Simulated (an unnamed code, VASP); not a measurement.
# One calculation of Ag, two programs

```
Ag
1.0
     2.86706    0.00000    0.00000
    -1.43353    2.48295    0.00000
     0.00000    0.00000    4.87834
Ag
2
Direct
  0.33333 0.66667 0.25000
  0.66667 0.33333 0.75000
```

Change from the starting cell: strain +0.000 along x and y, +0.040 along z, atoms carried along.

Alike in both runs: task single point; functional PBEsol; k mesh 24 × 24 × 14; occupations gaussian, width 0.15 eV; no spin polarisation.

|  | VASP | unnamed code |
| --- | --- | --- |
| version | VASP 6.6.1 | unnamed code |
| potentials or method | VASP PAW PBE potentials, release 64 (Ag) | scalar-relativistic, plane waves, PAW |
| plane-wave cutoff (eV) | 520 | 420 |
| valence electrons in the cell | 22 | 38 |

VASP gave:

* gap on the k mesh at the Fermi level (eV): none
* pressure (GPa): -4.2
* traceless stress, the component that is largest in VASP (GPa): -2.25

Task: Which values does the unnamed code return?

Result: gap on the k mesh at the Fermi level (eV): none; pressure (GPa): -4.0; traceless stress, the component that is largest in VASP (GPa): -2.27.

VASP's potentials were made for PBE, not for PBEsol. A gap of «none» marks a metal or a gap that the smearing closes. The functional is the same, so the differences come from potentials, cutoffs and numerics. VASP's potentials hold 22 valence electrons a cell and the unnamed code's 38, so a difference there can come from the potentials and not from the codes.

Time and hardware:

|  | VASP | unnamed code |
| --- | --- | --- |
| wall time | not given | 8.3 s |
| run on | 1 core | 2 threads |
| processor | Intel Xeon 6975P-C (Granite Rapids) | Arm Neoverse V1 |
| launch command | `mpirun -np 1 vasp_std > vasp.out` | `dft run input.yaml --threads 2 --pin off --max-ram 5120MiB --backend cpu --events-out ev --progress --plain --runs-dir out` |

Each time is that of a single run on a host shared with other jobs, which can slow it. A run may also have computed things that aren't shown. The unnamed code was a development build.
